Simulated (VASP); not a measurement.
# ZrGe2Pd3 (Cmmm) in VASP: relaxation of cell and atoms with PBE

Aim: the relaxation of cell and atoms of ZrGe2Pd3 with PBE.

Program: VASP 6.6.1. These are calculated values, not measurements. Logs are shortened: lines on timing, memory, paths and dates and some standing lists are left out, and cuts for length are marked.

**1. The cell of the first run**

Symmetry: Cmmm, No. 65, orthorhombic system. Conventional cell: a = 5.176 Å, b = 8.673 Å, c = 4.064 Å, α = 90.00°, β = 90.00°, γ = 90.00°. Within 3.9 Å of Zr (site symmetry mmm) lie 10 Pd at 2.94 to 3.29 Å and 8 Ge at 3.24 Å. Within 3.3 Å of Ge (site symmetry 2/m) lie 6 Pd at 2.52 to 2.53 Å and 2 Ge at 2.59 Å and 4 Zr at 3.24 Å. Pd (site symmetry m2m) has 5 Pd at 2.46 to 3.02 Å and 4 Ge at 2.53 Å and 3 Zr at 2.94 to 2.95 Å within 3.2 Å. Pd (site symmetry mmm) has 4 Pd at 2.46 Å and 4 Ge at 2.52 Å and 4 Zr at 3.29 Å within 3.3 Å.

The cell was generated, and may not be a known phase.

**2. Relaxation of cell and atoms, PBE**

Contents of INCAR:

```
  PREC = Accurate
  ENCUT = 600
  EDIFF = 1E-6
  ISMEAR = 0
  SIGMA = 0.2
  LREAL = False
  LASPH = True
  NELM = 80
  ALGO = Fast
  ISIF = 3
  LWAVE = False
  LCHARG = False
  GGA = PE
  IBRION = 2
  NSW = 36
  EDIFFG = -0.08
```

Contents of KPOINTS:

```
Automatic mesh
0
Gamma
  4 4 4
```

Contents of POSCAR:

```
ZrGe2Pd3
1.0
    2.5879909000     -4.3363471100      0.0000000000
    2.5879909000      4.3363471100      0.0000000000
    0.0000000000      0.0000000000      4.0643933100
Zr Ge Pd
1 2 3
Direct
    0.5000000000      0.5000000000      0.0000000000
    0.0000000000      0.5000000000      0.5000000000
    0.5000000000      0.0000000000      0.5000000000
    0.1601293000      0.8398707000      0.0000000000
    0.8398707000      0.1601293000      0.0000000000
    0.0000000000      0.0000000000      0.5000000000
```

Potentials or basis: VASP PAW PBE potentials, release 64 (Zr_sv, Ge_d, Pd).

Launch:

```
> cat potpaw_PBE.64/Zr_sv/POTCAR potpaw_PBE.64/Ge_d/POTCAR potpaw_PBE.64/Pd/POTCAR > POTCAR
> mpirun -np 1 vasp_std > vasp.out
```

OUTCAR:

```text
PREC = Accurate
   ENCUT = 600
   EDIFF = 1E-6
   ISMEAR = 0
   LREAL = False
   LASPH = True
   NELM = 80
   ISIF = 3
   GGA = PE
   IBRION = 2
   NSW = 36
   EDIFFG = -0.08

 ion  position               nearest neighbor table
   1  0.500  0.500  0.000-   4 2.94   5 2.94   4 2.94   5 2.94   4 2.95   5 2.95   2 3.24   3 3.24
                             3 3.24   2 3.24   3 3.24   2 3.24   3 3.24   2 3.24   6 3.29   6 3.29
   2  0.000  0.500  0.500-   6 2.52   6 2.52   4 2.53   4 2.53   5 2.53   5 2.53   3 2.59   3 2.59
                             1 3.24   1 3.24   1 3.24   1 3.24
   3  0.500  0.000  0.500-   6 2.52   6 2.52   4 2.53   4 2.53   5 2.53   5 2.53   2 2.59   2 2.59
                             1 3.24   1 3.24   1 3.24   1 3.24
   4  0.160  0.840  0.000-   6 2.46   6 2.46   2 2.53   2 2.53   3 2.53   3 2.53   5 2.78   1 2.94
                             1 2.94   1 2.95   5 3.02   5 3.02
   5  0.840  0.160  0.000-   6 2.46   6 2.46   2 2.53   2 2.53   3 2.53   3 2.53   4 2.78   1 2.94
                             1 2.94   1 2.95   4 3.02   4 3.02
   6  0.000  0.000  0.500-   4 2.46   5 2.46   4 2.46   5 2.46   2 2.52   3 2.52   2 2.52   3 2.52
                             1 3.29   1 3.29   1 3.29   1 3.29

  LATTYP: Found a base centered orthorhombic cell.
 ALAT       =     5.1759818000
 B/A-ratio  =     1.6755650532
 C/A-ratio  =     0.7852410358

  Lattice vectors:

 A1 = (   2.5879909000,  -4.3363471100,   0.0000000000)
 A2 = (   2.5879909000,   4.3363471100,   0.0000000000)
 A3 = (   0.0000000000,   0.0000000000,   4.0643933100)

Analysis of symmetry for initial positions (statically):
=====================================================================
 Subroutine PRICEL returns:
 Original cell was already a primitive cell.

 Routine SETGRP: Setting up the symmetry group for a
 base centered orthorhombic supercell.

 Subroutine GETGRP returns: Found  8 space group operations
 (whereof  8 operations were pure point group operations)
 out of a pool of  8 trial point group operations.

The static configuration has the point symmetry D_2h.

Analysis of symmetry for dynamics (positions and initial velocities):
=====================================================================
 Subroutine PRICEL returns:
 Original cell was already a primitive cell.

 Routine SETGRP: Setting up the symmetry group for a
 base centered orthorhombic supercell.

[... 148 lines left out ...]
--------------------------------------- Ionic step        1  -------------------------------------------

 number of electron      69.9999978 magnetization

 Free energy of the ion-electron system (eV)
  ---------------------------------------------------
  ext. energy  EPLUGINS =         0.00000000
  ---------------------------------------------------
  free energy    TOTEN  =       -34.35394135 eV

  energy without entropy =      -34.29056958  energy(sigma->0) =      -34.32225546

 E-fermi :  11.1621     XC(G=0): -12.7908

 val. band max:       11.1576841956   @ k =   0.0000   0.0000   0.0000
 cond. band min:      11.1653837056   @ k =  -0.2500   0.2500   0.2500
 fundamental gap:      0.0076995100
 Fermi energy:        11.1620557493

 k-point     1 :       0.0000    0.0000    0.0000
  band No.  band energies     occupation
      1     -38.6662      2.00000
      2     -16.6770      2.00000
      3     -16.6603      2.00000
      4     -16.6530      2.00000
      5     -14.1688      2.00000
      6     -14.0485      2.00000
[... 973 lines left out ...]
--------------------------------------- Ionic step        2  -------------------------------------------

 number of electron      70.0000027 magnetization

------------------------ aborting loop EDIFF was not reached (unconverged)  ----------------------------

  FORCE on cell =-STRESS in cart. coord.  units (eV):
  Direction    XX          YY          ZZ          XY          YZ          ZX
  --------------------------------------------------------------------------------------
  -------------------------------------------------------------------------------------
  Total      -11.9385325    -14.8228139    -12.8182013      0.0000000      0.0000000      0.0000000
  in kB     -152.1991561   -188.9696040   -163.4136709      0.0000000      0.0000000      0.0000000
  external PRESSURE =    -168.1941437 kB  Pullay stress =       0.0000000 kB
[... 27 lines left out ...]
--------------------------------------- Ionic step        3  -------------------------------------------

 number of electron      70.0000010 magnetization

------------------------ aborting loop EDIFF was not reached (unconverged)  ----------------------------

  FORCE on cell =-STRESS in cart. coord.  units (eV):
  Direction    XX          YY          ZZ          XY          YZ          ZX
  --------------------------------------------------------------------------------------
  -------------------------------------------------------------------------------------
  Total       -3.6270716     -3.0496965      0.3152079      0.0000000      0.0000000      0.0000000
  in kB      -55.1381003    -46.3609459      4.7917350      0.0000000      0.0000000      0.0000000
  external PRESSURE =     -32.2357704 kB  Pullay stress =       0.0000000 kB
[... 21 lines left out ...]
  FREE ENERGIE OF THE ION-ELECTRON SYSTEM (eV)
  ---------------------------------------------------
  free  energy   TOTEN  =       -35.5167468433 eV

  energy  without entropy=      -35.4289840609  energy(sigma->0) =      -35.47286545

[... ionic steps 4 to 7 ...]

--------------------------------------- Ionic step        8  -------------------------------------------

 number of electron      69.9999983 magnetization

------------------------ aborting loop because EDIFF is reached ----------------------------------------
[... 75 lines left out ...]
--------------------------------------- Ionic step       10  -------------------------------------------

 number of electron      69.9999996 magnetization

 Free energy of the ion-electron system (eV)
  ---------------------------------------------------
  ext. energy  EPLUGINS =         0.00000000
  ---------------------------------------------------
  free energy    TOTEN  =       -35.70179872 eV

  energy without entropy =      -35.61667679  energy(sigma->0) =      -35.65923776

 E-fermi :   9.3537     XC(G=0): -12.1293

 val. band max:        9.3439205883   @ k =   0.5000  -0.0000   0.5000
 cond. band min:       9.3716443259   @ k =   0.5000   0.2500   0.0000
 fundamental gap:      0.0277237376
 Fermi energy:         9.3537362884

 k-point     1 :       0.0000    0.0000    0.0000
  band No.  band energies     occupation
      1     -40.7940      2.00000
      2     -18.8505      2.00000
      3     -18.7126      2.00000
      4     -18.6781      2.00000
      5     -15.7595      2.00000
      6     -15.6405      2.00000
[... 967 lines left out ...]
  FREE ENERGIE OF THE ION-ELECTRON SYSTEM (eV)
  ---------------------------------------------------
  free  energy   TOTEN  =       -35.7017987248 eV

  energy  without entropy=      -35.6166767895  energy(sigma->0) =      -35.65923776

 reached required accuracy - stopping structural energy minimisation
```

OSZICAR:

```text
N       E                     dE             d eps       ncg     rms          rms(c)
DAV:   1     0.838413661455E+03    0.83841E+03   -0.36540E+04  2272   0.413E+03
DAV:   2     0.975421109315E+02   -0.74087E+03   -0.71843E+03  1764   0.985E+02
DAV:   3    -0.261317720307E+02   -0.12367E+03   -0.12044E+03  2016   0.227E+02
[... 399 lines left out ...]
RMM:  24    -0.357017944337E+02   -0.16211E-05   -0.18174E-05  1452   0.144E-02    0.474E-03
RMM:  25    -0.357017958314E+02   -0.13977E-05   -0.15941E-05  1541   0.141E-02    0.481E-03
RMM:  26    -0.357017969508E+02   -0.11194E-05   -0.12693E-05  1433   0.126E-02    0.506E-03
RMM:  27    -0.357017979502E+02   -0.99938E-06   -0.11517E-05  1422   0.122E-02    0.523E-03
RMM:  28    -0.357017987248E+02   -0.77458E-06   -0.91783E-06  1385   0.117E-02
  10 F= -.35701799E+02 E0= -.35659238E+02  d E =-.893818E-02
```

CONTCAR:

```text
ZrGe2Pd3
   1.00000000000000
     2.5952385557084794   -4.4330015874277811    0.0000000000000000
     2.5952385557084794    4.4330015874277811    0.0000000000000000
     0.0000000000000000    0.0000000000000000    4.4585592091260260
  Zr              Ge              Pd
     1     2     3
Direct
     0.5000000000000000    0.5000000000000000    0.0000000000000000
     0.0000000000000000    0.5000000000000000    0.5000000000000000
     0.5000000000000000    0.0000000000000000    0.5000000000000000
     0.1787610328410404    0.8212389671589597    1.0000000000000000
     0.8212389671589597    0.1787610328410404    0.0000000000000000
     0.0000000000000000    0.0000000000000000    0.5000000000000000

  0.00000000E+00  0.00000000E+00  0.00000000E+00
  0.00000000E+00  0.00000000E+00  0.00000000E+00
  0.00000000E+00  0.00000000E+00  0.00000000E+00
  0.00000000E+00  0.00000000E+00  0.00000000E+00
  0.00000000E+00  0.00000000E+00  0.00000000E+00
  0.00000000E+00  0.00000000E+00  0.00000000E+00
```

Run time: 23 min. Hardware: 1 thread of Intel Xeon 6975P-C (Granite Rapids), shared host; peak memory 0.3 GiB.

Results:

```
Free energy                           : -35.7018 eV
Relaxed volume                        : 17.10 Å³/atom
Relaxed cell                          : a = 5.137 Å, b = 5.137 Å, c = 4.459 Å, α = 90.00°, β = 90.00°, γ = 119.31°
Space group after relaxing (to 0.1 Å) : Cmmm (No. 65)
Energy gained by relaxing             : 224.6 meV/atom
Ionic steps                           : 10
Pressure after relaxing               : -0.1 GPa
Largest force after relaxing          : 0.070 eV/Å
Band gap on the k mesh                : zero (bands 35 and 36 overlap by 1.79 eV)
```

Forces on the atoms (eV/Å):
```
Zr   0.000  0.000  0.000
Ge   0.000  0.000  0.000
Ge   0.000  0.000  0.000
Pd   0.000 -0.070  0.000
Pd   0.000  0.070  0.000
Pd   0.000  0.000  0.000
```

Stress tensor (GPa, compression positive):
```
 0.37  0.00  0.00
 0.00  0.03  0.00
 0.00  0.00 -0.73
```

The path:
| step | energy change (eV) | largest force (eV/Å) | pressure (GPa) | volume (Å³) |
| --- | --- | --- | --- | --- |
| 1 | 0.0000 | 2.5226 | 24.81 | 91.22 |
| 2 | 0.1941 | 0.1733 | -16.82 | 125.68 |
| 3 | -1.1628 | 0.8923 | -3.22 | 105.39 |
| 4 | -1.1658 | 0.9345 | -2.36 | 104.75 |
| 5 | -1.1660 | 0.9536 | -2.00 | 104.46 |
| 6 | -1.3001 | 0.5861 | -0.08 | 102.48 |
| 7 | -1.3228 | 0.3322 | 1.68 | 101.24 |
| 8 | -1.3381 | 0.0991 | -1.05 | 103.25 |
| 9 | -1.3389 | 0.1458 | -0.53 | 102.86 |
| 10 | -1.3479 | 0.0701 | -0.11 | 102.59 |

Final structure:
```cif
data_structure
_symmetry_space_group_name_H-M 'P 1'
_symmetry_Int_Tables_number 1
_cell_length_a 5.1368
_cell_length_b 5.1368
_cell_length_c 4.4586
_cell_angle_alpha 90.000
_cell_angle_beta 90.000
_cell_angle_gamma 119.308
_cell_volume 102.59
loop_
_atom_site_label
_atom_site_type_symbol
_atom_site_fract_x
_atom_site_fract_y
_atom_site_fract_z
_atom_site_occupancy
Zr1 Zr 0.50000 0.50000 0.00000 1
Ge1 Ge 0.00000 0.50000 0.50000 1
Ge2 Ge 0.50000 0.00000 0.50000 1
Pd1 Pd 0.17876 0.82124 0.00000 1
Pd2 Pd 0.82124 0.17876 0.00000 1
Pd3 Pd 0.00000 0.00000 0.50000 1
```

Caveat: the k points lie up to 0.35 Å⁻¹ apart in the final cell, too coarse for converged energies and pressures of a metal; the relaxation stopped at a loose force limit of 0.08 eV/Å, so its end isn't a converged minimum.

The gap in the log of VASP goes by the Fermi energy; the results here count the filled bands.